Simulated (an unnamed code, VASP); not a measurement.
One calculation of TiAl3, two programs

```
CELL_PARAMETERS angstrom
3.95567 0.00000 0.00000
0.00000 3.95567 0.00000
0.00000 0.00000 3.95567
ATOMIC_POSITIONS crystal
Ti 0.98540 0.98540 0.98540
Al 0.50000 0.50000 0.00000
Al 0.50000 0.00000 0.50000
Al 0.00000 0.50000 0.50000
```

Alike in both runs: task single point; functional r2SCAN; k mesh 12 × 12 × 12; occupations gaussian, width 0.15 eV; no spin polarisation.

```csv
,VASP,unnamed code
version,VASP 6.6.1,unnamed code
potentials or method,"VASP PAW PBE potentials, release 64 (Ti_sv, Al)","scalar-relativistic, plane waves, PAW"
plane-wave cutoff (eV),520,500
valence electrons in the cell,21,21
```

|  | VASP | unnamed code | unnamed code less VASP |
| --- | --- | --- | --- |
| gap on the k mesh at the Fermi level (eV) | none | none | - |
| pressure (GPa) | 0.3 | 0.4 | +0.09 |
| traceless stress, the component that is largest in VASP (GPa) | 0.16 | 0.16 | +0.001 |
| rms of the force components (eV/Å) | 0.345 | 0.344 | -0.0012 |

VASP's potentials were made for PBE, not for r2SCAN. Atom by atom the forces differ by 0.002 eV/Å (rms over components). A gap of «none» marks a metal or a gap that the smearing closes.

Time and hardware:

|  | VASP | unnamed code |
| --- | --- | --- |
| wall time | not given | 58 s |
| run on | 1 core | 1 thread |
| processor | Intel Xeon 8259CL | Intel Xeon at 2.5 GHz (Skylake/Cascade Lake) |
| launch command | `mpirun -np 1 vasp_std > vasp.out` | `dft run input.yaml --threads 1 --pin off --max-ram 2560MiB --backend cpu --events-out ev --progress --plain --runs-dir out` |

Each run was timed once on a shared host, so it is rough. A run may also have computed things that aren't shown. The unnamed code was a development build. These times show the scale of the cost.
